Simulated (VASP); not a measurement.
# AlSi16C16 (a cell with a defect) in VASP: further runs

The runs below take AlSi16C16 (a cell with a defect) through single point, with PBE.

Program: VASP 6.6.1. These are calculated values, not measurements. Logs are shortened: lines on timing, memory, paths and dates and some standing lists are left out, and cuts for length are marked.

## 1. The cell of the first run

The cell holds a defect, 33 atoms: a = 6.188 Å, b = 6.188 Å, c = 10.129 Å, α = 90.00°, β = 90.00°, γ = 120.00°.

## 2. Single point, PBE

INCAR

```
PREC = Accurate
ENCUT = 520
EDIFF = 1E-6
ISMEAR = -1
SIGMA = 0.01
LREAL = Auto
LASPH = True
NELM = 120
ALGO = Normal
ISIF = 2
LWAVE = False
LCHARG = True
GGA = PE
LELF = True
LVHAR = True
NELECT = 130.0
NBANDS = 88
GGA_COMPAT = False
```

KPOINTS

```
Automatic mesh
0
Gamma
  1 1 1
```

POSCAR

```
AlSi16C16
1.0
    6.1879230300      0.0000000600      0.0000000000
   -3.0939615600      5.3588985100      0.0000000000
    0.0000000000      0.0000000000     10.1287833600
Si C Al
16 16 1
Direct
    0.3454935901      0.1613432271      0.9480743796
    0.1721545175      0.3459279899      0.4334359660
    0.0019607039     -0.0027919917      0.6401040253
   -0.0037798604      0.0028793231      0.2016001258
    0.3333513212      0.6657530411      0.9405842401
    0.1679742421      0.8311398288      0.4246577153
    0.0026355560      0.5073688174      0.6803773716
    0.0014779786      0.5029165966      0.1951804999
    0.8269354272      0.1721669012      1.0367785179
    0.6625063518      0.3366047998      0.4386191157
    0.4917456725     -0.0035261033      0.6803745085
    0.4961873430     -0.0023736277      0.1951779330
    0.8377432669      0.6535798249      0.9480805995
    0.6531888432      0.8269593000      0.4334368546
    0.4918338618      0.5072758824      0.6939323066
    0.5009830400      0.4981142981      0.1914283218
    0.3095024098      0.1660134036      0.7511980195
    0.1746391991      0.3424082367      0.2494555279
    0.0001747703     -0.0010567470      0.4675175519
    0.0050749145     -0.0059861183      0.0150842401
    0.3270558682      0.6720489245      0.7531973712
    0.1660942546      0.8330101758      0.2443845339
    0.0009452122      0.5104659091      0.4941686303
    0.0088646397      0.5056610037      0.0076102921
    0.8352092194      0.1639068081      0.6992971168
    0.6640880270      0.3350156673      0.2518460421
    0.4886506964     -0.0018348975      0.4941681367
    0.4934392884     -0.0097576077      0.0076061455
    0.8330809692      0.6896090574      0.7512131250
    0.6566916042      0.8244595326      0.2494546393
    0.4973583791      0.5017568377      0.5074764478
    0.5056468443      0.4934407630     -0.0024795673
   -0.0501645565      0.0491772708      0.8420446659
```

Potentials or basis: VASP PAW PBE potentials, release 64 (Si, C, Al).

Command:

```bash
$ cat potpaw_PBE.64/Si/POTCAR potpaw_PBE.64/C/POTCAR potpaw_PBE.64/Al/POTCAR > POTCAR
$ mpirun -np 1 vasp_gam > vasp.out
```

OUTCAR:

```text
PREC = Accurate
   ENCUT = 520
   EDIFF = 1E-6
   ISMEAR = -1
   LREAL = Auto
   LASPH = True
   NELM = 120
   ISIF = 2
   GGA = PE
   NELECT = 130.0

 ion  position               nearest neighbor table
   1  0.345  0.161  0.948-  28 1.81  32 1.85  20 1.95  17 2.01  33 2.44  12 3.02   5 3.03  13 3.05
                            16 3.06   9 3.08  13 3.14
   2  0.172  0.346  0.433-  18 1.86  19 1.89  31 1.90  23 1.90   3 2.81  14 2.98   4 2.98   8 2.98
                             6 3.02  16 3.02  10 3.06   7 3.07  10 3.13  15 3.15
   3  0.002  0.997  0.640-  19 1.75  25 1.88  17 2.00  29 2.00  33 2.12   2 2.81  14 2.81   6 2.82
                            11 3.06   7 3.06  15 3.14  15 3.14
   4  0.996  0.003  0.202-  22 1.87  30 1.88  18 1.88  20 1.89   9 2.47   6 2.91  14 2.98   2 2.98
                            12 3.08   8 3.08  16 3.10  16 3.10   8 3.11  12 3.11
   5  0.333  0.666  0.941-  28 1.87  24 1.87  21 1.90  32 1.93  15 3.02   1 3.03  13 3.03  16 3.11
                            12 3.13   8 3.13
   6  0.168  0.831  0.425-  22 1.83  19 1.85  23 1.86  27 1.86   3 2.82   4 2.91  12 2.91   8 2.91
                             2 3.02  14 3.02  10 3.10  10 3.10  11 3.12   7 3.12
   7  0.003  0.507  0.680-  25 1.85  23 1.89  21 1.89  29 2.02  11 3.03  15 3.03  10 3.05   3 3.06
                             2 3.07   6 3.12  33 3.15
   8  0.001  0.503  0.195-  22 1.84  18 1.87  26 1.90  24 1.90   9 2.39   6 2.91   2 2.98  13 3.02
                            12 3.06  10 3.06   4 3.08  16 3.08  16 3.11   4 3.11  12 3.13   5 3.13
   9  0.827  0.172  0.037-  24 1.81  28 1.81  20 1.92  33 2.37  12 2.39   8 2.39   4 2.47  13 3.08
                             1 3.08
  10  0.663  0.337  0.439-  26 1.89  23 1.90  27 1.90  31 1.90  16 3.04  11 3.05   7 3.05   8 3.06
                            12 3.06  14 3.06   2 3.06   6 3.10   6 3.10   2 3.13  14 3.13
  11  0.492  0.996  0.680-  25 1.85  27 1.89  21 1.89  17 2.02   7 3.03  15 3.03  10 3.05   3 3.06
                            14 3.07   6 3.12  33 3.15
  12  0.496  0.998  0.195-  22 1.84  30 1.87  26 1.90  28 1.90   9 2.39   6 2.91  14 2.98   1 3.02
                             8 3.06  10 3.06   4 3.08  16 3.08  16 3.11   4 3.11   8 3.13   5 3.13
  13  0.838  0.654  0.948-  24 1.81  32 1.85  20 1.95  29 2.01  33 2.43   8 3.02   5 3.03   1 3.05
                            16 3.06   9 3.08   1 3.14
  14  0.653  0.827  0.433-  30 1.86  19 1.89  31 1.90  27 1.90   3 2.81   2 2.98   4 2.98  12 2.98
                             6 3.02  16 3.02  10 3.06  11 3.07  10 3.13  15 3.15
  15  0.492  0.507  0.694-  21 1.87  31 1.89  29 1.92  17 1.92   5 3.02  11 3.03   7 3.03   3 3.14
                             3 3.14   2 3.15  14 3.15
  16  0.501  0.498  0.191-  18 1.85  30 1.85  26 1.85  32 1.96   2 3.02  14 3.02  10 3.04  13 3.06
                             1 3.06  12 3.08   8 3.08   4 3.10   4 3.10   8 3.11  12 3.11   5 3.11
  17  0.310  0.166  0.751-  15 1.92   3 2.00   1 2.01  11 2.02  33 2.17
  18  0.175  0.342  0.249-  16 1.85   2 1.86   8 1.87   4 1.88
  19  0.000  0.999  0.468-   3 1.75   6 1.85   2 1.89  14 1.89
  20  0.005  0.994  0.015-  33 1.85   4 1.89   9 1.92   1 1.95  13 1.95
  21  0.327  0.672  0.753-  15 1.87   7 1.89  11 1.89   5 1.90
  22  0.166  0.833  0.244-   6 1.83   8 1.84  12 1.84   4 1.87
[... 206 lines left out ...]
     AMIX     =   0.40;   BMIX     =  1.00
     AMIX_MAG =   1.60;   BMIX_MAG =  1.00
  volume/ion in A,a.u.               =      10.18        68.68
  Fermi-wavevector in a.u.,A,eV,Ry     =   1.193063  2.254562 19.366523  1.423399
  Thomas-Fermi vector in A             =   2.329086
   LORBIT       =      0    0 simple, 1 ext, 2 COOP (PROOUT), +10 PAW based schemes
   GGA     = PE    functional components
   LHFCALC =     F    Hartree Fock is set to
   AEXX    =    0.0000 exact exchange contribution
   IVDW    =     0    specifies the selected vdW correction
   LEPSILON=     F    determine dielectric tensor
   LRPA    =     F    only Hartree local field effects (RPA)
 non-spin polarized calculation
  energy-cutoff  :      520.00
  volume of cell :      335.88
 maximum number of plane-waves:      4519
 NGX is ok and might be reduce to    48

 number of electron     129.9999997 magnetization

 Free energy of the ion-electron system (eV)
  ---------------------------------------------------
  ext. energy  EPLUGINS =         0.00000000
  ---------------------------------------------------
  free energy    TOTEN  =      -227.26910418 eV

  energy without entropy =     -227.26910418  energy(sigma->0) =     -227.26910418

 E-fermi :   9.5724     XC(G=0): -11.3494

 val. band max:        9.3162523130   @ k =   0.0000   0.0000   0.0000
 cond. band min:      10.3644195861   @ k =   0.0000   0.0000   0.0000
 fundamental gap:      1.0481672731
 Fermi energy:         9.5723654039

 k-point     1 :       0.0000    0.0000    0.0000
  band No.  band energies     occupation
      1      -7.0977      2.00000
      2      -6.0908      2.00000
      3      -5.7362      2.00000
      4      -4.0627      2.00000
      5      -3.5591      2.00000
      6      -3.4439      2.00000
[... 69 lines left out ...]
     76      12.5762      0.00000
     77      13.0563      0.00000
 [bands above 77 left out]

------------------------ aborting loop because EDIFF is reached ----------------------------------------

  FORCE on cell =-STRESS in cart. coord.  units (eV):
  Direction    XX          YY          ZZ          XY          YZ          ZX
  --------------------------------------------------------------------------------------
  -------------------------------------------------------------------------------------
  Total       13.9525241     15.0254766     19.1592694      0.9296377     -0.8544004      1.4804223
  in kB       66.5557597     71.6739135     91.3927627      4.4345195     -4.0756257      7.0618501
  external PRESSURE =      76.5408120 kB  Pullay stress =       0.0000000 kB

 VOLUME and BASIS-vectors are now :
 -----------------------------------------------------------------------------
  energy-cutoff  :      520.00
  volume of cell :      335.88
      direct lattice vectors                 reciprocal lattice vectors
     6.187923030  0.000000060  0.000000000     0.161605112  0.093302757  0.000000000
    -3.093961560  5.358898510  0.000000000    -0.000000002  0.186605511  0.000000000
     0.000000000  0.000000000 10.128783360     0.000000000  0.000000000  0.098728541

 POSITION                                       TOTAL-FORCE (eV/Angst)
 -----------------------------------------------------------------------------------
      1.63870      0.86462      9.60284        -0.009955     -0.007050     -0.001815
     -0.00501      1.85379      4.39018         0.000531     -0.008956      0.011549
     -3.07319      5.34394      6.48348        -0.019335      0.010159      0.008418
      6.15563      0.01543      2.04196         0.008163     -0.004049     -0.004820
      0.00294      3.56770      9.52697        -0.005803      0.002225      0.009894
     -1.53210      4.45399      4.30127        -0.011293      0.006941      0.011513
[... 25 lines left out ...]
      1.60222      2.64430     10.10367        -0.000901     -0.000477      0.004801
      5.72536      0.26354      8.52889        -0.003942      0.001369     -0.016826
 -----------------------------------------------------------------------------------
    total drift:                                0.017231     -0.014798     -0.001618

  FREE ENERGIE OF THE ION-ELECTRON SYSTEM (eV)
  ---------------------------------------------------
  free  energy   TOTEN  =      -227.2691041772 eV

  energy  without entropy=     -227.2691041772  energy(sigma->0) =     -227.26910418
```

OSZICAR:

```text
N       E                     dE             d eps       ncg     rms          rms(c)
DAV:   1     0.862627993671E+03    0.86263E+03   -0.66882E+04   176   0.141E+03
DAV:   2    -0.141188436751E+03   -0.10038E+04   -0.92107E+03   264   0.277E+02
DAV:   3    -0.259930746750E+03   -0.11874E+03   -0.11710E+03   216   0.912E+01
DAV:   4    -0.263247978644E+03   -0.33172E+01   -0.33061E+01   216   0.167E+01
DAV:   5    -0.263322674206E+03   -0.74696E-01   -0.74612E-01   216   0.272E+00    0.376E+01
DAV:   6    -0.228566319117E+03    0.34756E+02   -0.11003E+02   200   0.251E+01    0.166E+01
DAV:   7    -0.227386779539E+03    0.11795E+01   -0.11711E+01   232   0.882E+00    0.739E+00
DAV:   8    -0.227272518093E+03    0.11426E+00   -0.93050E-01   208   0.277E+00    0.239E+00
DAV:   9    -0.227265060350E+03    0.74577E-02   -0.16263E-01   216   0.122E+00    0.460E-01
DAV:  10    -0.227267487484E+03   -0.24271E-02   -0.14344E-02   208   0.376E-01    0.283E-01
DAV:  11    -0.227268831858E+03   -0.13444E-02   -0.19477E-03   200   0.157E-01    0.106E-01
DAV:  12    -0.227269053284E+03   -0.22143E-03   -0.36904E-04   232   0.670E-02    0.412E-02
DAV:  13    -0.227269099659E+03   -0.46375E-04   -0.96526E-05   200   0.333E-02    0.124E-02
DAV:  14    -0.227269102572E+03   -0.29133E-05   -0.76649E-06   216   0.954E-03    0.606E-03
DAV:  15    -0.227269103870E+03   -0.12982E-05   -0.24259E-06   152   0.527E-03    0.267E-03
DAV:  16    -0.227269104177E+03   -0.30702E-06   -0.34422E-07   112   0.196E-03
   1 F= -.22726910E+03 E0= -.22726910E+03  d E =-.401096E-11
```

It took 3.1 min on 1 thread of Intel Xeon 8259CL, shared host; peak memory 0.37 GiB.

Results:

| Property | Result |
| --- | --- |
| Free energy | -227.2691 eV |
| Largest force | 0.054 eV/Å |

Forces on the atoms (eV/Å):
```
Si  -0.010 -0.007 -0.002
Si   0.001 -0.009  0.012
Si  -0.019  0.010  0.008
Si   0.008 -0.004 -0.005
Si  -0.006  0.002  0.010
Si  -0.011  0.007  0.012
Si   0.000 -0.015  0.005
Si   0.002 -0.006 -0.002
Si   0.001  0.001  0.005
Si  -0.001  0.000  0.007
Si   0.013  0.008  0.004
Si   0.006  0.001 -0.002
Si   0.002  0.013 -0.003
Si   0.008  0.004  0.012
Si  -0.003  0.001 -0.005
Si  -0.004  0.002  0.011
C    0.021 -0.002 -0.007
C   -0.009 -0.004 -0.008
C    0.013 -0.008 -0.016
C    0.001 -0.001  0.054
C   -0.003  0.004  0.002
C    0.001 -0.001  0.008
C    0.000  0.004 -0.015
C   -0.002 -0.004 -0.011
C   -0.021  0.011 -0.008
C    0.007 -0.003 -0.012
C   -0.004 -0.006 -0.017
C    0.001  0.004 -0.010
C    0.019 -0.017 -0.009
C   -0.002  0.011 -0.009
C   -0.003  0.004  0.002
C   -0.001  0.000  0.005
Al  -0.004  0.001 -0.017
```

Levels at points of the mesh, in eV from the Fermi level:
```tsv
k point	band 63	band 64	band 65	band 66	band 67	band 68
(0.00, 0.00, 0.00)	-0.95	-0.90	-0.26	0.79	0.99	1.04
```

Caveat: the k points lie up to 1.17 Å⁻¹ apart, too coarse for converged energies, forces and pressures; the cell carries a net charge on a neutralising background, which shifts energy and pressure; the cell is charged against a uniform background, so pressure and absolute levels hang on convention.

[end of part 1 of 2]
